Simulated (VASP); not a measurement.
Runs of VASP 6.6.1 on Ga2SbN. The structure is tetragonal, space group P-4m2 (No. 115). The conventional cell has a = 3.580 Å, b = 3.580 Å, c = 5.894 Å, α = 90.00°, β = 90.00°, γ = 90.00°. N (site symmetry -4m2) has 4 Ga at 2.03 Å within 2.7 Å. Within 2.7 Å of Ga (site symmetry 2mm) lie 2 N at 2.03 Å and 2 Sb at 2.68 Å. Within 3.6 Å of Sb (site symmetry -4m2) lie 4 Ga at 2.68 Å and 4 Sb at 3.58 Å. 

```csv
level,potentials or basis,smearing,gap on the mesh (eV),pressure (GPa),largest force (eV/Å)
PBE,"VASP PAW PBE potentials, release 64 (N, Ga_d, Sb)",tetrahedron,none,3.1,0.15
PBE,"VASP PAW PBE potentials, release 64 (N, Ga_d, Sb)",fermi-dirac 0.02 eV,none,3.0,0.02
PBE+D4,"VASP PAW PBE potentials, release 64 (N, Ga_d, Sb)",fermi-dirac 0.02 eV,none,(a),0.02
PBE,"VASP PAW PBE potentials, release 64 (N, Ga_d, Sb)",gaussian 0.5 eV,none,3.0,0.04
LDA,"VASP PAW LDA potentials, release 64 (N, Ga_d, Sb)",fermi-dirac 0.02 eV,none,-2.9,0.02
```

Alike in all rows: task single point; no spin polarisation; cell as given; k mesh 6 × 6 × 4; cutoff (eV) 600.

**Question.** Estimate the missing entries.

**Answer.** (a) -0.5.

Caveats: spin-orbit coupling is left out, which moves the levels of the heavy elements; the cell stands under pressure (at least some runs); tetrahedron occupations give inexact forces and stress in metals (at least some runs); so wide a smearing shifts energies and pressures (at least some runs).

A k mesh can miss the band edges, and the runs leave out spin-orbit coupling on Ga, Sb.

A gap of «none» marks levels without a gap at the run's occupations.

Wall-clock times with 4 atoms in the input: LDA single point, 54 s; PBE+D4 single point, 66 s; PBE single point (3 runs), 61 s to 2 min each. They ran on one MPI rank of Intel Xeon (Emerald Rapids) or Intel Xeon 8481C. Launch command: `mpirun -np 1 vasp_std > vasp.out`. The times give a sense of scale, and aren't a controlled comparison. The hosts were shared with other jobs, which can slow a run.
